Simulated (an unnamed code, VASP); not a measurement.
La5O: VASP beside the unnamed code

```xyz
6
Lattice="7.7966 0.0000 0.0000 -3.8983 6.7521 0.0000 0.0000 0.0000 3.4893" Properties=species:S:1:pos:R:3 pbc="T T T"
La    5.8266    0.0000    0.0000
La    3.8983    2.2507    1.7447
La    0.9850    1.7061    0.0000
La    0.0000    4.5014    1.7447
La   -2.9133    5.0460    0.0000
O     0.0000    0.0000    1.7447
```

Change from the starting cell: species swapped into the SrMg5 type (P-62m, No. 189).

Alike in both runs: functional PBE; k mesh 6 × 6 × 8; occupations gaussian, width 0.1 eV; no spin polarisation.

The unnamed code relaxed the structure, and its values are those at the end. VASP's run is a single point on that final structure, the one shown.

|  | VASP | unnamed code |
| --- | --- | --- |
| version | VASP 6.6.1 | unnamed code |
| potentials or method | VASP PAW PBE potentials, release 64 (La, O) | scalar-relativistic, plane waves, PAW |
| plane-wave cutoff (eV) | 520 | 420 |
| valence electrons in the cell | 61 | 61 |

|  | VASP | unnamed code | unnamed code less VASP |
| --- | --- | --- | --- |
| gap on the k mesh at the Fermi level (eV) | none | none | - |
| pressure (GPa) | 0.0 | 0.0 | 0.00 |
| rms of the force components (eV/Å) | 0.003 | 0.000 | -0.0032 |

A gap of «none» marks a metal or a gap that the smearing closes. With one functional, cell and mesh, what is left measures potentials, basis and numerics.

Spin-orbit coupling is off throughout.

Run times:

- unnamed code: 29 min of wall time on 1 thread of an Intel Xeon at 2.5 GHz (Skylake/Cascade Lake), started by `dft run input.yaml --threads 1 --pin off --max-ram 2560MiB --backend cpu --events-out ev --progress --plain --runs-dir out`.

Each run was timed once on a host shared with other jobs, which can slow it. The unnamed code's time covers its whole relaxation, of 24 steps. The unnamed code was a development build.
